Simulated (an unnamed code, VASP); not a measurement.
One calculation of BiTe, two programs

```
Bi Te
1.0
     5.52293    0.00000    0.00000
    -2.76147    4.78300    0.00000
     0.00000    0.00000    6.46112
Bi Te
2 2
Direct
  0.33333 0.66667 0.25000
  0.66667 0.33333 0.75000
  0.33333 0.66667 0.75000
  0.66667 0.33333 0.25000
```

Change from the starting cell: species swapped into the CdTe type (P6_3mc, No. 186).

Alike in both runs: task relaxation of cell and atoms; functional PBE; k mesh 12 × 12 × 8; occupations gaussian, width 0.1 eV; no spin polarisation.

|  | VASP | unnamed code |
| --- | --- | --- |
| version | VASP 6.6.1 | unnamed code |
| potentials or method | VASP PAW PBE potentials, release 64 (Bi_d, Te) | scalar-relativistic, plane waves, PAW |
| plane-wave cutoff (eV) | 500 | 420 |
| valence electrons in the cell | 42 | 62 |

```tsv
	VASP	unnamed code	unnamed code less VASP
gap on the k mesh at the Fermi level, each at its own relaxed structure (eV)	none	none	-
relaxed volume (Å³/atom)	42.20	42.27	+0.070
relaxed length of the cell vector where the two differ most in proportion (Å)	5.466	5.471	+0.0048
```

A gap of «none» marks a metal or a gap that the smearing closes. VASP's potentials hold 42 valence electrons a cell and the unnamed code's 62, so a difference there can come from the potentials and not from the codes.

Spin-orbit coupling is off throughout.

How long it took:

- unnamed code: 105 s of wall time on 1 thread of an Intel Xeon Platinum 8488C (Sapphire Rapids), started by `dft run input.yaml --threads 1 --pin off --max-ram 2560MiB --backend cpu --events-out ev --progress --plain --runs-dir out`.

Each time is that of a single run on a host shared with other jobs, which can slow it. The unnamed code's time covers its whole relaxation, of 5 steps. The unnamed code was a development build. These times show the scale of the cost.
